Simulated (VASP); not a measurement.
Ga4AsP3, 8 atoms in the cell. It takes space group P-43m (No. 215, cubic). Conventional cell: a = 5.504 Å, b = 5.504 Å, c = 5.504 Å, α = 90.00°, β = 90.00°, γ = 90.00°. Within 3.1 Å of P (site symmetry -42m) lie 4 Ga at 2.37 Å. Within 3.1 Å of Ga (site symmetry 3m) lie 3 P at 2.37 Å and 1 As at 2.42 Å. Within 3.2 Å of As (site symmetry -43m) lie 4 Ga at 2.42 Å. 

* Program: VASP 6.6.1
* Task: single point
* Functional: r2SCAN
* Potentials or basis: VASP PAW PBE potentials, release 64 (P, Ga_d, As)
* Cutoff: 520 eV
* k mesh: 6 × 6 × 6
* Occupations: gaussian, width 0.01 eV
* Spin: no spin polarisation
* Dipole correction: no
* Further INCAR settings: ALGO = Normal; EDIFF = 1e-06; NBANDS = 46

Potentials or basis: VASP PAW PBE potentials, release 64 (P, Ga_d, As).

The run is started by

```console
$ cat potpaw_PBE.64/P/POTCAR potpaw_PBE.64/Ga_d/POTCAR potpaw_PBE.64/As/POTCAR > POTCAR
$ cp INCAR.step1 INCAR
$ mpirun -np 1 vasp_std > vasp.out
$ cp INCAR.step2 INCAR
$ mpirun -np 1 vasp_std > vasp.out
```

Hardware: 1 thread of AMD EPYC 9R45 96-Core Processor (Zen 5) (shared host).

Task: Estimate the wall time of this run.

Result: Run time: 5.3 min on 1 thread of AMD EPYC 9R45 96-Core Processor (Zen 5), with other jobs on the host, peak memory 0.33 GiB. Counts: k points 20.
